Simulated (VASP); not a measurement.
# H (Pm-3m) in VASP: a series of runs

Runs on H. Level: PBE. Tasks: single point.

All numbers are computed with VASP 6.6.1; they aren't measurements. Logs are shortened: lines on timing, memory, paths and dates and some standing lists are left out, and cuts for length are marked.

## (1) The cell of the first run

The structure is cubic, space group Pm-3m (No. 221). Conventional cell: a = 1.427 Å, b = 1.427 Å, c = 1.427 Å, α = 90.00°, β = 90.00°, γ = 90.00°. Within 1.9 Å of H (site symmetry m-3m) lie 6 H at 1.43 Å.

## (2) Single point, PBE (volume scaled by 0.9405)

INCAR

```
ALGO = Normal
EDIFF = 1E-6
ENCUT = 520
GGA = PE
ISIF = 2
ISMEAR = -1
LASPH = True
LCHARG = False
LREAL = False
LWAVE = False
NBANDS = 6
NELM = 60
PREC = Accurate
SIGMA = 0.08
```

KPOINTS

```
k-points
0
Gamma
  16 16 16
```

POSCAR

```
H
1.0
    1.4273794832      0.0000000000      0.0000000000
    0.0000000000      1.4273794832      0.0000000000
    0.0000000000      0.0000000000      1.4273794832
H
1
Direct
    0.0000000000      0.0000000000      0.0000000000
```

Potentials or basis: VASP PAW PBE potentials, release 64 (H).

The run is started by

```sh
$ cat potpaw_PBE.64/H/POTCAR > POTCAR
$ mpirun -np 1 vasp_std > vasp.out
```

OUTCAR:

```text
EDIFF = 1E-6
   ENCUT = 520
   GGA = PE
   ISIF = 2
   ISMEAR = -1
   LASPH = True
   LREAL = False
   NELM = 60
   PREC = Accurate

 ion  position               nearest neighbor table
   1  0.000  0.000  0.000-

  LATTYP: Found a simple cubic cell.
 ALAT       =     1.4273794832

  Lattice vectors:

 A1 = (   1.4273794832,   0.0000000000,   0.0000000000)
 A2 = (   0.0000000000,   1.4273794832,   0.0000000000)
 A3 = (   0.0000000000,   0.0000000000,   1.4273794832)

Analysis of symmetry for initial positions (statically):
=====================================================================
 Subroutine PRICEL returns:
 Original cell was already a primitive cell.

 Routine SETGRP: Setting up the symmetry group for a
 simple cubic supercell.

 Subroutine GETGRP returns: Found 48 space group operations
 (whereof 48 operations were pure point group operations)
 out of a pool of 48 trial point group operations.

The static configuration has the point symmetry O_h .

Analysis of symmetry for dynamics (positions and initial velocities):
=====================================================================
 Subroutine PRICEL returns:
 Original cell was already a primitive cell.

 Routine SETGRP: Setting up the symmetry group for a
 simple cubic supercell.

 Subroutine GETGRP returns: Found 48 space group operations
 (whereof 48 operations were pure point group operations)
 out of a pool of 48 trial point group operations.

The dynamic configuration has the point symmetry O_h .

 Subroutine INISYM returns: Found 48 space group operations
 (whereof 48 operations are pure point group operations),
 and found     1 'primitive' translations

----------------------------------------------------------------------------------------

                                     Primitive cell

  volume of cell :       2.9082

  direct lattice vectors                    reciprocal lattice vectors
     1.427379483  0.000000000  0.000000000     0.700584541  0.000000000  0.000000000
     0.000000000  1.427379483  0.000000000     0.000000000  0.700584541  0.000000000
     0.000000000  0.000000000  1.427379483     0.000000000  0.000000000  0.700584541

  length of vectors
     1.427379483  1.427379483  1.427379483     0.700584541  0.700584541  0.700584541

  position of ions in fractional coordinates (direct lattice)
     0.000000000  0.000000000  0.000000000

  ion indices of the primitive-cell ions
   primitive index   ion index
                 1           1

----------------------------------------------------------------------------------------

 KPOINTS: k-points

Automatic generation of k-mesh.
 Grid dimensions read from file:
 generate k-points for:   16   16   16

 Generating k-lattice:

  Cartesian coordinates                     Fractional coordinates (reciprocal lattice)
     0.043786534  0.000000000  0.000000000     0.062500000  0.000000000  0.000000000
     0.000000000  0.043786534  0.000000000     0.000000000  0.062500000  0.000000000
     0.000000000  0.000000000  0.043786534     0.000000000  0.000000000  0.062500000

  Length of vectors
     0.043786534  0.043786534  0.043786534

  Shift w.r.t. Gamma in fractional coordinates (k-lattice)
     0.000000000  0.000000000  0.000000000

 Subroutine IBZKPT returns following result:
 ===========================================

 Found    165 irreducible k-points:

 Following reciprocal coordinates:
            Coordinates               Weight
  0.000000  0.000000  0.000000      1.000000
  0.062500  0.000000  0.000000      6.000000
  0.125000  0.000000  0.000000      6.000000
  0.187500  0.000000  0.000000      6.000000
  0.250000  0.000000  0.000000      6.000000
  0.312500  0.000000  0.000000      6.000000
[... 16 lines left out ...]
  0.437500  0.125000  0.000000     24.000000
  0.500000  0.125000  0.000000     12.000000
 [... further k-points ...]
   k-points           NKPTS =    165   k-points in BZ     NKDIM =    165   number of bands    NBANDS=      6
   number of dos      NEDOS =    301   number of ions     NIONS =      1
   total plane-waves  NPLWV =   1728
   dimension x,y,z NGX =    12 NGY =   12 NGZ =   12
   dimension x,y,z NGXF=    24 NGYF=   24 NGZF=   24
   ions per type =               1
   NGX,Y,Z   is equivalent  to a cutoff of  13.98, 13.98, 13.98 a.u.
   NGXF,Y,Z  is equivalent  to a cutoff of  27.95, 27.95, 27.95 a.u.
 SYSTEM =  unknown system
   PREC   = accura    normal or accurate (medium, high low for compatibility)
   ISTART =      0    job   : 0-new  1-cont  2-samecut
   ICHARG =      2    charge: 1-file 2-atom 10-const
   ISPIN  =      1    spin polarized calculation?
   LNONCOLLINEAR =      F non collinear calculations
   LSORBIT =      F    spin-orbit coupling
   LASPH  =      T    aspherical Exc in radial PAW
   ENCUT  =  520.0 eV  38.22 Ry    6.18 a.u.   2.65  2.65  2.65*2*pi/ulx,y,z
   NELM   =     60;   NELMIN=  2; NELMDL= -5     # of ELM steps
   EDIFF  = 0.1E-05   stopping-criterion for ELM
   LREAL  =      F    real-space projection
   EDIFFG = 0.1E-04   stopping-criterion for IOM
   NSW    =      0    number of steps for IOM
   IBRION =     -1    ionic relax: 0-MD 1-quasi-New 2-CG
   NFREE  =      0    steps in history (QN), initial steepest desc. (CG)
   ISIF   =      2    stress and relaxation
   ISYM   =      2    0-nonsym 1-usesym 2-fastsym
   POTIM  = 0.5000    time-step for ionic-motion
   TEBEG  =    0.0;   TEEND  =   0.0 temperature during run
   PSTRESS=    0.0 pullay stress
   NELECT =       1.0000    total number of electrons
   NUPDOWN=      -1.0000    fix difference up-down
   EMIN   =  10.00;   EMAX   =-10.00  energy-range for DOS
   EFERMI =   0.00;   METHOD = LEGACY
   ISMEAR =    -1;   SIGMA  =   0.08  broadening in eV -4-tet -1-fermi 0-gaus
   EFERMI_NEDOS =   21; number of points for ismear=-14 and -15
   IALGO  =     38    algorithm
   IMIX   =      4    mixing-type and parameters
     AMIX     =   0.40;   BMIX     =  1.00
     AMIX_MAG =   1.60;   BMIX_MAG =  1.00
  volume/ion in A,a.u.               =       2.91        19.63
  Fermi-wavevector in a.u.,A,eV,Ry     =   1.146926  2.167376 17.897636  1.315439
  Thomas-Fermi vector in A             =   2.283608
   LORBIT       =      0    0 simple, 1 ext, 2 COOP (PROOUT), +10 PAW based schemes
   GGA     = PE    functional components
   LHFCALC =     F    Hartree Fock is set to
   AEXX    =    0.0000 exact exchange contribution
   IVDW    =     0    specifies the selected vdW correction
   LEPSILON=     F    determine dielectric tensor
   LRPA    =     F    only Hartree local field effects (RPA)
 non-spin polarized calculation
  energy-cutoff  :      520.00
  volume of cell :        2.91
 maximum number of plane-waves:        88
 NGX is ok and might be reduce to    12
   NGX =  5   NGY =  5   NGZ =  5

 number of electron       1.0000000 magnetization

 Free energy of the ion-electron system (eV)
  ---------------------------------------------------
  ext. energy  EPLUGINS =         0.00000000
  ---------------------------------------------------
  free energy    TOTEN  =        -2.29001856 eV

  energy without entropy =       -2.28771110  energy(sigma->0) =       -2.28886483

 E-fermi :   2.5421     XC(G=0): -11.1042

 val. band max:        2.4019472960   @ k =   0.4375   0.1875   0.1250
 cond. band min:       2.6597557008   @ k =   0.3750   0.3125   0.0000
 fundamental gap:      0.2578084048
 Fermi energy:         2.5421483632

 k-point     1 :       0.0000    0.0000    0.0000
  band No.  band energies     occupation
      1     -13.7030      2.00000
      2      50.6526      0.00000
      3      62.3262      0.00000
      4      62.3262      0.00000
      5      62.3262      0.00000
      6      64.3268      0.00000

 k-point     2 :       0.0625    0.0000    0.0000
  band No.  band energies     occupation
      1     -13.4248      2.00000
      2      48.3509      0.00000
      3      57.9744      0.00000
      4      62.6123      0.00000
      5      62.6123      0.00000
      6      64.6140      0.00000

 k-point     3 :       0.1250    0.0000    0.0000
  band No.  band energies     occupation
      1     -12.5916      2.00000
      2      42.1836      0.00000
      3      57.0472      0.00000
      4      63.4702      0.00000
      5      63.4702      0.00000
      6      65.4753      0.00000

 k-point     4 :       0.1875    0.0000    0.0000
  band No.  band energies     occupation
      1     -11.2098      2.00000
      2      35.1278      0.00000
      3      57.8960      0.00000
      4      64.8976      0.00000
      5      64.8976      0.00000
      6      66.9099      0.00000

 k-point     5 :       0.2500    0.0000    0.0000
  band No.  band energies     occupation
      1      -9.2922      2.00000
      2      28.3118      0.00000
      3      59.5108      0.00000
      4      66.8900      0.00000
      5      66.8900      0.00000
      6      68.9158      0.00000
[... 136 lines left out ...]
 k-point    21 :       0.3125    0.1250    0.0000
  band No.  band energies     occupation
      1      -5.7695      2.00000
      2      23.0873      0.00000
      3      50.1660      0.00000
      4      67.5596      0.00000
      5      70.5772      0.00000
      6      79.5279      0.00000

 k-point    22 :       0.3750    0.1250    0.0000
  band No.  band energies     occupation
      1      -2.9416      2.00000
      2      17.4846      0.00000
      3      52.9326      0.00000
      4      69.6633      0.00000
      5      73.6385      0.00000
      6      74.5923      0.00000

 k-point    23 :       0.4375    0.1250    0.0000
  band No.  band energies     occupation
      1      -0.0206      2.00000
      2      12.8869      0.00000
      3      55.8222      0.00000
      4      68.1134      0.00000
      5      74.4033      0.00000
      6      77.0552      0.00000

 k-point    24 :       0.5000    0.1250    0.0000
  band No.  band energies     occupation
      1       1.6009      1.99998
      2      10.7051      0.00000
      3      57.4350      0.00000
      4      66.1945      0.00000
      5      75.7213      0.00000
      6      79.4183      0.00000

 [... further k-points ...]

------------------------ aborting loop because EDIFF is reached ----------------------------------------

  FORCE on cell =-STRESS in cart. coord.  units (eV):
  Direction    XX          YY          ZZ          XY          YZ          ZX
  --------------------------------------------------------------------------------------
  -------------------------------------------------------------------------------------
  Total        0.1158652      0.1158652      0.1158652      0.0000000      0.0000000     -0.0000000
  in kB       63.8329961     63.8329961     63.8329961      0.0000000      0.0000000     -0.0000000
  external PRESSURE =      63.8329961 kB  Pullay stress =       0.0000000 kB

 VOLUME and BASIS-vectors are now :
 -----------------------------------------------------------------------------
  energy-cutoff  :      520.00
  volume of cell :        2.91
      direct lattice vectors                 reciprocal lattice vectors
     1.427379483  0.000000000  0.000000000     0.700584541  0.000000000  0.000000000
     0.000000000  1.427379483  0.000000000     0.000000000  0.700584541  0.000000000
     0.000000000  0.000000000  1.427379483     0.000000000  0.000000000  0.700584541

 POSITION                                       TOTAL-FORCE (eV/Angst)
 -----------------------------------------------------------------------------------
      0.00000      0.00000      0.00000         0.000000      0.000000      0.000000
 -----------------------------------------------------------------------------------
    total drift:                               -0.000000     -0.000000     -0.000000

  FREE ENERGIE OF THE ION-ELECTRON SYSTEM (eV)
  ---------------------------------------------------
  free  energy   TOTEN  =        -2.2900185626 eV

  energy  without entropy=       -2.2877111020  energy(sigma->0) =       -2.28886483
```

Run time: 1.3 s. Hardware: 1 thread of Intel Xeon 6975P-C, shared host; peak memory 0.1 GiB.

Results:

* Free energy: -2.2900 eV
* Pressure: 6.4 GPa

## (3) Single point, PBE (volume scaled by 0.98)

INCAR

```
  PREC = Accurate
  ENCUT = 520
  EDIFF = 1E-6
  ISMEAR = -1
  SIGMA = 0.08
  LREAL = False
  LASPH = True
  NELM = 100
  ALGO = Normal
  ISIF = 2
  LWAVE = False
  LCHARG = False
  GGA = PE
  NBANDS = 6
```

KPOINTS

```
regular mesh
0
Gamma
  16 16 16
```

POSCAR

```
H
1.0
    1.4470888879      0.0000000000      0.0000000000
    0.0000000000      1.4470888879      0.0000000000
    0.0000000000      0.0000000000      1.4470888879
H
1
Direct
    0.0000000000      0.0000000000      0.0000000000
```

Potentials or basis: VASP PAW PBE potentials, release 64 (H).

The run is started by

```sh
$ cat potpaw_PBE.64/H/POTCAR > POTCAR
$ mpirun -np 1 vasp_std > vasp.out
```

Wall time 1.2 s (1 thread of Intel Xeon 6975P-C, shared host); peak memory 0.1 GiB.

The run converged. Its results:

```
Free energy : -2.2935 eV
Pressure    : 1.6 GPa
```

Levels at points of the mesh, in eV from the Fermi level:
| k point | band 1 | band 2 |
| --- | --- | --- |
| (0.00, 0.00, 0.00) | -15.75 | 46.71 |
| (0.50, 0.00, 0.00) | -1.98 | 6.98 |
| (0.50, 0.50, 0.00) | 10.15 | 23.33 |
| (0.50, 0.50, 0.50) | 20.46 | 39.19 |
